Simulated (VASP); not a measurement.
# Ge (P-4n2) in VASP: further runs

The runs below take Ge through single point, relaxation of cell and atoms, with PBE.

All numbers are computed with VASP 6.6.1; they aren't measurements. Logs are shortened: lines on timing, memory, paths and dates and some standing lists are left out, and cuts for length are marked.

### Step 1. The cell of the first run

The structure is tetragonal, space group P-4n2 (No. 118). The conventional cell has a = 6.425 Å, b = 6.425 Å, c = 3.043 Å, α = 90.00°, β = 90.00°, γ = 90.00°. Ge (site symmetry 2) has 7 Ge at 2.55 to 3.37 Å within 3.4 Å. Ge (site symmetry -4) has 10 Ge at 2.59 to 3.37 Å within 3.4 Å.

The cell was generated, and may not be a known phase.

### Step 2. Single point, PBE

Contents of INCAR:

```
SYSTEM = Ge
PREC = Accurate ; ENCUT = 520
EDIFF = 1E-7 ; ISMEAR = 0
SIGMA = 0.1 ; LREAL = .FALSE.
LASPH = .TRUE. ; NELM = 100
ALGO = Normal ; ISIF = 2
LWAVE = .FALSE. ; LCHARG = .FALSE.
GGA = PE ; NBANDS = 51
```

Contents of KPOINTS:

```
Automatic mesh
0
G
  4 4 4
  0 0 0
```

Contents of POSCAR:

```
Ge
1.0
    6.4247267364      0.0000000000      0.0000000000
    0.0000000000      6.4247267364      0.0000000000
    0.0000000000      0.0000000000      3.0431656575
Ge
6
Direct
    0.1402585069      0.3597414931      0.2500000000
    0.8597414931      0.6402585069      0.2500000000
    0.3597414931      0.8597414931      0.7500000000
    0.6402585069      0.1402585069      0.7500000000
    0.5000000000      0.5000000000      0.0000000000
    0.0000000000      0.0000000000      0.5000000000
```

Potentials or basis: VASP PAW PBE potentials, release 64 (Ge_d).

Started as:

```
$ cat potpaw_PBE.64/Ge_d/POTCAR > POTCAR
$ mpirun -np 1 vasp_std > vasp.out
```

OUTCAR:

```text
SYSTEM = Ge
   PREC = Accurate
   ENCUT = 520
   EDIFF = 1E-7
   ISMEAR = 0
   LREAL = .FALSE.
   LASPH = .TRUE.
   NELM = 100
   ISIF = 2
   GGA = PE

 ion  position               nearest neighbor table
   1  0.140  0.360  0.250-   2 2.55   5 2.59   6 2.59
   2  0.860  0.640  0.250-   1 2.55   5 2.59   6 2.59
   3  0.360  0.860  0.750-   4 2.55   5 2.59   6 2.59
   4  0.640  0.140  0.750-   3 2.55   5 2.59   6 2.59
   5  0.500  0.500  0.000-   1 2.59   2 2.59   3 2.59   4 2.59
   6  0.000  0.000  0.500-   1 2.59   2 2.59   3 2.59   4 2.59

  LATTYP: Found a simple tetragonal cell.
 ALAT       =     6.4247267364
 C/A-ratio  =     0.4736646059

  Lattice vectors:

 A1 = (   6.4247267364,   0.0000000000,   0.0000000000)
 A2 = (   0.0000000000,   6.4247267364,   0.0000000000)
 A3 = (   0.0000000000,   0.0000000000,   3.0431656575)

Analysis of symmetry for initial positions (statically):
=====================================================================
 Subroutine PRICEL returns:
 Original cell was already a primitive cell.

 Routine SETGRP: Setting up the symmetry group for a
 simple tetragonal supercell.

 Subroutine GETGRP returns: Found  8 space group operations
 (whereof  4 operations were pure point group operations)
 out of a pool of 16 trial point group operations.

The static configuration has the point symmetry S_4 .
 The point group associated with its full space group is D_2d.

Analysis of symmetry for dynamics (positions and initial velocities):
=====================================================================
 Subroutine PRICEL returns:
 Original cell was already a primitive cell.

 Routine SETGRP: Setting up the symmetry group for a
 simple tetragonal supercell.

 Subroutine GETGRP returns: Found  8 space group operations
 (whereof  4 operations were pure point group operations)
 out of a pool of 16 trial point group operations.

The dynamic configuration has the point symmetry S_4 .
 The point group associated with its full space group is D_2d.

 Subroutine INISYM returns: Found  8 space group operations
 (whereof  4 operations are pure point group operations),
 and found     1 'primitive' translations

----------------------------------------------------------------------------------------

                                     Primitive cell

  volume of cell :     125.6131

  direct lattice vectors                    reciprocal lattice vectors
     6.424726736  0.000000000  0.000000000     0.155648643  0.000000000  0.000000000
     0.000000000  6.424726736  0.000000000     0.000000000  0.155648643  0.000000000
     0.000000000  0.000000000  3.043165657     0.000000000  0.000000000  0.328605180

  length of vectors
     6.424726736  6.424726736  3.043165657     0.155648643  0.155648643  0.328605180

  position of ions in fractional coordinates (direct lattice)
     0.140258507  0.359741493  0.250000000
     0.859741493  0.640258507  0.250000000
     0.359741493  0.859741493  0.750000000
     0.640258507  0.140258507  0.750000000
     0.500000000  0.500000000  0.000000000
     0.000000000  0.000000000  0.500000000

  ion indices of the primitive-cell ions
   primitive index   ion index
                 1           1
                 2           2
                 3           3
                 4           4
                 5           5
                 6           6

----------------------------------------------------------------------------------------

 KPOINTS: Automatic mesh

Automatic generation of k-mesh.
 Grid dimensions read from file:
 generate k-points for:    4    4    4

 Generating k-lattice:

  Cartesian coordinates                     Fractional coordinates (reciprocal lattice)
     0.038912161  0.000000000  0.000000000     0.250000000  0.000000000  0.000000000
     0.000000000  0.038912161  0.000000000     0.000000000  0.250000000  0.000000000
     0.000000000  0.000000000  0.082151295     0.000000000  0.000000000  0.250000000

  Length of vectors
     0.038912161  0.038912161  0.082151295

[... 44 lines left out ...]
   NGX = 23   NGY = 23   NGZ = 11

 number of electron      84.0000008 magnetization

 Free energy of the ion-electron system (eV)
  ---------------------------------------------------
  ext. energy  EPLUGINS =         0.00000000
  ---------------------------------------------------
  free energy    TOTEN  =       -25.17321268 eV

  energy without entropy =      -25.16681449  energy(sigma->0) =      -25.17001358

 E-fermi :   5.5887     XC(G=0): -10.6374

 val. band max:        5.5507453513   @ k =   0.5000   0.5000   0.2500
 cond. band min:       5.7057718456   @ k =   0.5000   0.0000   0.0000
 fundamental gap:      0.1550264943
 Fermi energy:         5.5887114686

 k-point     1 :       0.0000    0.0000    0.0000
  band No.  band energies     occupation
      1     -19.1767      2.00000
      2     -19.1408      2.00000
      3     -19.1403      2.00000
      4     -19.1266      2.00000
      5     -19.1189      2.00000
      6     -19.1166      2.00000
[... 43 lines left out ...]
     50      11.2323      0.00000
     51      11.2360      0.00000

 k-point     2 :       0.2500    0.0000    0.0000
  band No.  band energies     occupation
      1     -19.1682      2.00000
      2     -19.1417      2.00000
      3     -19.1416      2.00000
      4     -19.1297      2.00000
      5     -19.1237      2.00000
      6     -19.1150      2.00000
[... 43 lines left out ...]
     50      10.9850      0.00000
     51      11.5918      0.00000

 k-point     3 :       0.5000    0.0000    0.0000
  band No.  band energies     occupation
      1     -19.1489      2.00000
      2     -19.1489      2.00000
      3     -19.1419      2.00000
      4     -19.1419      2.00000
      5     -19.1175      2.00000
      6     -19.1175      2.00000
[... 43 lines left out ...]
     50      10.5925      0.00000
     51      12.1279      0.00000
[... 703 lines left out ...]
 k-point    17 :       0.5000    0.2500    0.5000
  band No.  band energies     occupation
      1     -19.1639      2.00000
      2     -19.1421      2.00000
      3     -19.1254      2.00000
      4     -19.1232      2.00000
      5     -19.1078      2.00000
      6     -19.0943      2.00000
[... 43 lines left out ...]
     50       9.2541      0.00000
     51      10.2483      0.00000

 k-point    18 :       0.5000    0.5000    0.5000
  band No.  band energies     occupation
      1     -19.1684      2.00000
      2     -19.1402      2.00000
      3     -19.1275      2.00000
      4     -19.1275      2.00000
      5     -19.1118      2.00000
      6     -19.0914      2.00000
[... 43 lines left out ...]
     50       8.6317      0.00000
     51       9.7666      0.00000

------------------------ aborting loop because EDIFF is reached ----------------------------------------

  FORCE on cell =-STRESS in cart. coord.  units (eV):
  Direction    XX          YY          ZZ          XY          YZ          ZX
  --------------------------------------------------------------------------------------
  -------------------------------------------------------------------------------------
  Total       -0.0338500     -0.0338500      0.0396023      0.0000000      0.0000000     -0.0000000
  in kB       -0.4317515     -0.4317515      0.5051223      0.0000000      0.0000000     -0.0000000
  external PRESSURE =      -0.1194602 kB  Pullay stress =       0.0000000 kB

 VOLUME and BASIS-vectors are now :
 -----------------------------------------------------------------------------
  energy-cutoff  :      520.00
  volume of cell :      125.61
      direct lattice vectors                 reciprocal lattice vectors
     6.424726736  0.000000000  0.000000000     0.155648643  0.000000000  0.000000000
     0.000000000  6.424726736  0.000000000     0.000000000  0.155648643  0.000000000
     0.000000000  0.000000000  3.043165657     0.000000000  0.000000000  0.328605180

 POSITION                                       TOTAL-FORCE (eV/Angst)
 -----------------------------------------------------------------------------------
      0.90112      2.31124      0.76079         0.000886     -0.000886      0.000000
      5.52360      4.11349      0.76079        -0.000886      0.000886     -0.000000
      2.31124      5.52360      2.28237        -0.000886     -0.000886      0.000000
      4.11349      0.90112      2.28237         0.000886      0.000886      0.000000
      3.21236      3.21236      0.00000        -0.000000     -0.000000      0.000000
      0.00000      0.00000      1.52158        -0.000000     -0.000000      0.000000
 -----------------------------------------------------------------------------------
    total drift:                                0.000000      0.000000     -0.000000

  FREE ENERGIE OF THE ION-ELECTRON SYSTEM (eV)
  ---------------------------------------------------
  free  energy   TOTEN  =       -25.1732126826 eV

  energy  without entropy=      -25.1668144867  energy(sigma->0) =      -25.17001358
```

It took 2.7 min on 1 thread of Intel Xeon 8259CL, shared host; peak memory 0.26 GiB.

Results:

```
Free energy            : -25.1732 eV
Pressure               : 0.0 GPa
Band gap on the k mesh : zero (bands 42 and 43 overlap by 3.55 eV)
```

Stress tensor (GPa, compression positive):
```
-0.04  0.00  0.00
 0.00 -0.04  0.00
 0.00  0.00  0.05
```

Caveat: the k points lie up to 0.52 Å⁻¹ apart, too coarse for converged energies and pressures of a metal.

### Step 3. Single point, PBE

This run uses another cell than the first one, of 22.30 Å³/atom.

Contents of INCAR:

```
ALGO = Normal
EDIFF = 1E-6
ENCUT = 520
GGA = PE
ISIF = 2
ISMEAR = 0
LASPH = True
LCHARG = False
LREAL = False
LWAVE = False
NBANDS = 51
NELM = 60
PREC = Accurate
SIGMA = 0.1
```

Contents of KPOINTS:

```
k-points
0
Gamma
  4 4 4
```

Contents of POSCAR:

```
Ge
1.0
    5.1196446400      0.0000000000      0.0000000000
    0.0000000000      5.1196446400      0.0000000000
    0.0000000000      0.0000000000      5.1045245300
Ge
6
Direct
    0.1548886100      0.3451113900      0.2500000000
    0.8451113900      0.6548886100      0.2500000000
    0.3451113900      0.8451113900      0.7500000000
    0.6548886100      0.1548886100      0.7500000000
    0.5000000000      0.5000000000      0.0000000000
    0.0000000000      0.0000000000      0.5000000000
```

Potentials or basis: VASP PAW PBE potentials, release 64 (Ge_d).

Started as:

```
$ cat potpaw_PBE.64/Ge_d/POTCAR > POTCAR
$ mpirun -np 1 vasp_std > vasp.out
```

Wall time 3.1 min (1 thread of Intel Xeon 8259CL, shared host); peak memory 0.28 GiB.

It converged, with:

```
Free energy            : -22.3682 eV
Pressure               : 14.9 GPa
Largest force          : 1.453 eV/Å
Band gap on the k mesh : zero (bands 42 and 43 overlap by 1.00 eV)
```

Forces in eV/Å, atoms in the order of the input:
```
Ge   1.027 -1.027  0.000
Ge  -1.027  1.027  0.000
Ge  -1.027 -1.027  0.000
Ge   1.027  1.027  0.000
Ge   0.000  0.000  0.000
Ge   0.000  0.000  0.000
```

Stress tensor (GPa, compression positive):
```
18.69  0.00  0.00
 0.00 18.69  0.00
 0.00  0.00  7.41
```

Levels at points of the mesh, in eV from the Fermi level:
```
           k point  band 39  band 40  band 41  band 42  band 43  band 44  band 45  band 46
(0.00, 0.00, 0.00)    -3.31    -2.65    -2.50     0.42     0.42     0.72     1.19     1.99
(0.50, 0.00, 0.00)    -2.17    -2.17    -0.31    -0.31     0.98     0.98     1.76     1.76
(0.50, 0.50, 0.00)    -2.54    -2.54    -1.54    -1.54     1.39     1.39     3.55     3.55
(0.00, 0.00, 0.50)    -3.30    -3.30    -0.31    -0.31     0.82     0.82     2.02     2.02
(0.50, 0.00, 0.50)    -2.65    -2.65    -1.41    -1.41     1.17     1.17     2.71     2.71
(0.50, 0.50, 0.50)    -0.58    -0.58     0.58     0.95     1.48     1.48     2.63     3.52
```

Caveat: the stress differs along the axes, from 7 to 19 GPa; forces of over 1 eV/Å act on the atoms, so gaps and moduli don't describe the material at rest.

### Step 4. Single point, PBE

This run uses another cell than the first one, of 20.69 Å³/atom.

Contents of INCAR:

```
SYSTEM = Ge
PREC = Accurate
ENCUT = 520
EDIFF = 1E-6
ISMEAR = 0
SIGMA = 0.1
LREAL = .False.
LASPH = .True.
NELM = 80
ALGO = Normal
ISIF = 2
LWAVE = .False.
LCHARG = .True.
GGA = PE
LELF = .True.
LVHAR = .True.
NBANDS = 51
```

Contents of KPOINTS:

```
regular mesh
0
Gamma
  4 4 6
  0 0 0
```

Contents of POSCAR:

```
Ge
1.0
    6.6327397997      0.0000000000      0.0000000000
    0.0000000000      6.6327397997      0.0000000000
    0.0000000000      0.0000000000      2.8217852937
Ge
6
Direct
    0.1357919947      0.3642080053      0.2500000000
    0.8642080053      0.6357919947      0.2500000000
    0.3642080053      0.8642080053      0.7500000000
    0.6357919947      0.1357919947      0.7500000000
    0.5000000000      0.5000000000      0.0000000000
    0.0000000000      0.0000000000      0.5000000000
```

Started as:

```
$ cat potpaw_PBE.64/Ge_d/POTCAR > POTCAR
$ mpirun -np 1 vasp_std > vasp.out
```

It took 3.6 min on 1 thread of Intel Xeon 8259CL, shared host; peak memory 0.28 GiB.

The run converged. Its results:

| Item | Value |
| --- | --- |
| Free energy | -25.5223 eV |
| Pressure | -0.2 GPa |
| Largest force | 0.005 eV/Å |
| Band gap on the k mesh | zero (bands 42 and 43 overlap by 2.43 eV) |

Forces in eV/Å, atoms in the order of the input:
```
Ge   0.004 -0.004  0.000
Ge  -0.004  0.004  0.000
Ge  -0.004 -0.004  0.000
Ge   0.004  0.004  0.000
Ge   0.000  0.000  0.000
Ge   0.000  0.000  0.000
```

Levels at points of the mesh, in eV from the Fermi level:
```
           k point  band 40  band 41  band 42  band 43  band 44  band 45
(0.00, 0.00, 0.00)     0.27     1.08     1.58     1.58     3.76     4.75
(0.50, 0.00, 0.00)    -1.77    -0.44    -0.44     2.99     2.99     3.48
(0.50, 0.50, 0.00)    -3.42    -0.70    -0.70     3.18     3.18     3.48
(0.00, 0.00, 0.50)    -3.15    -1.97    -1.97    -0.71    -0.71     1.00
(0.50, 0.00, 0.50)    -2.93    -2.16    -2.16    -0.51    -0.51     1.09
(0.50, 0.50, 0.50)    -1.19    -0.71    -0.67    -0.55    -0.55    -0.11
```

Caveat: the k points lie up to 0.37 Å⁻¹ apart, too coarse for converged energies and pressures of a metal.

### Step 5. Relaxation of cell and atoms, PBE

Contents of INCAR:

```
ALGO     = Normal         # electronic algorithm
EDIFF    = 1E-6           # SCF threshold, eV
EDIFFG   = -0.04          # ionic threshold
ENCUT    = 600            # plane-wave cutoff, eV
GGA      = PE             # functional
IBRION   = 2              # ionic algorithm
ISIF     = 3              # what is computed and relaxed
ISMEAR   = 0              # smearing method
LASPH    = T              # aspherical terms in the spheres
LCHARG   = F              # write CHGCAR
LREAL    = F              # projectors in reciprocal space
LWAVE    = F              # write WAVECAR
NELM     = 100            # most SCF steps
NSW      = 90             # ionic steps
PREC     = Accurate       # precision mode
SIGMA    = 0.1            # smearing width, eV
```

Contents of KPOINTS:

```
k-points
0
Gamma
  4 4 6
```

Contents of POSCAR:

```
Ge
1.0
    6.4247267364      0.0000000000      0.0000000000
    0.0000000000      6.4247267364      0.0000000000
    0.0000000000      0.0000000000      3.0431656575
Ge
6
Direct
    0.1402585069      0.3597414931      0.2500000000
    0.8597414931      0.6402585069      0.2500000000
    0.3597414931      0.8597414931      0.7500000000
    0.6402585069      0.1402585069      0.7500000000
    0.5000000000      0.5000000000      0.0000000000
    0.0000000000      0.0000000000      0.5000000000
```

Started as:

```
$ cat potpaw_PBE.64/Ge_d/POTCAR > POTCAR
$ mpirun -np 1 vasp_std > vasp.out
```

Run time: 22 min. Hardware: 1 thread of Intel Xeon 8259CL, shared host; peak memory 0.33 GiB.

It converged, with:

* Free energy: -25.5232 eV
* Relaxed volume: 20.60 Å³/atom
* Relaxed cell: a = 6.618 Å, b = 6.618 Å, c = 2.822 Å, α = 90.00°, β = 90.00°, γ = 90.00°
* Space group after relaxing (to 0.1 Å): P-4n2 (No. 118)
* Energy gained by relaxing: 51.4 meV/atom
* Ionic steps: 8
* Pressure after relaxing: 0.1 GPa
* Largest force after relaxing: 0.027 eV/Å
* Band gap on the k mesh: zero (bands 42 and 43 overlap by 2.46 eV)

Forces in eV/Å, atoms in the order of the input:
```
Ge  -0.019  0.019  0.000
Ge   0.019 -0.019  0.000
Ge   0.019  0.019  0.000
Ge  -0.019 -0.019  0.000
Ge   0.000  0.000  0.000
Ge   0.000  0.000  0.000
```

Step by step:
| step | energy change (eV) | largest force (eV/Å) | pressure (GPa) | volume (Å³) |
| --- | --- | --- | --- | --- |
| 1 | 0.0000 | 0.1780 | 0.23 | 125.61 |
| 2 | -0.1888 | 0.1582 | -0.67 | 126.08 |
| 3 | -0.0711 | 0.3122 | -0.48 | 126.43 |
| 4 | -0.2909 | 0.1536 | -1.28 | 126.40 |
| 5 | -0.2921 | 0.1564 | -1.23 | 126.42 |
| 6 | -0.3050 | 0.0837 | 0.36 | 122.88 |
| 7 | -0.3060 | 0.0974 | 0.12 | 123.52 |
| 8 | -0.3081 | 0.0273 | 0.15 | 123.59 |

Final structure:
```
CELL_PARAMETERS angstrom
6.61761 0.00000 0.00000
0.00000 6.61761 0.00000
0.00000 0.00000 2.82213
ATOMIC_POSITIONS crystal
Ge 0.13645 0.36355 0.25000
Ge 0.86355 0.63645 0.25000
Ge 0.36355 0.86355 0.75000
Ge 0.63645 0.13645 0.75000
Ge 0.50000 0.50000 0.00000
Ge 0.00000 0.00000 0.50000
```

Levels at points of the mesh, in eV from the Fermi level:
| k point | band 38 | band 39 | band 40 | band 41 | band 42 | band 43 | band 44 | band 45 | band 46 | band 47 |
| --- | --- | --- | --- | --- | --- | --- | --- | --- | --- | --- |
| (0.00, 0.00, 0.00) | -4.64 | -3.36 | 0.31 | 1.09 | 1.61 | 1.61 | 3.81 | 4.79 | 4.79 | 5.17 |
| (0.50, 0.00, 0.00) | -3.93 | -1.75 | -1.75 | -0.43 | -0.43 | 3.00 | 3.00 | 3.52 | 3.52 | 6.41 |
| (0.50, 0.50, 0.00) | -3.66 | -3.42 | -3.42 | -0.68 | -0.68 | 3.17 | 3.17 | 3.52 | 3.52 | 6.63 |
| (0.00, 0.00, 0.50) | -4.32 | -3.18 | -3.18 | -1.95 | -1.95 | -0.72 | -0.72 | 1.00 | 1.00 | 1.41 |
| (0.50, 0.00, 0.50) | -4.08 | -2.94 | -2.94 | -2.18 | -2.18 | -0.51 | -0.51 | 1.10 | 1.10 | 2.68 |
| (0.50, 0.50, 0.50) | -4.47 | -1.96 | -1.17 | -0.70 | -0.66 | -0.55 | -0.55 | -0.13 | -0.13 | 2.64 |

### Step 6. Overview

```tsv
task	cell	k mesh	cutoff (eV)	gap on the mesh (eV)	pressure (GPa)	largest force (eV/Å)
single point	a = 6.425, b = 6.425, c = 3.043 Å, 6 atoms, atomic positions A	4 × 4 × 4	520	none	0.0	-
single point	a = 5.120, b = 5.120, c = 5.105 Å, 6 atoms, atomic positions B	4 × 4 × 4	520	none	14.9	1.45
single point	a = 6.633, b = 6.633, c = 2.822 Å, 6 atoms, atomic positions C	4 × 4 × 6	520	none	-0.2	0.01
relaxation of cell and atoms	relaxed from a = 6.425, b = 6.425, c = 3.043 Å, 6 atoms, atomic positions A	4 × 4 × 6	600	none	0.1	0.03
```

Alike in all rows: level PBE; potentials or basis VASP PAW PBE potentials, release 64 (Ge_d); no spin polarisation; smearing gaussian 0.1 eV.

Caveats: some runs use coarse meshes; the stress differs along the axes, from 7 to 19 GPa (at least some runs); forces of over 1 eV/Å act on the atoms, so gaps and moduli don't describe the material at rest (at least some runs).

Absolute energies hang on the potentials; compare differences alone.

The gap in the log of VASP goes by the Fermi energy; the results here count the filled bands.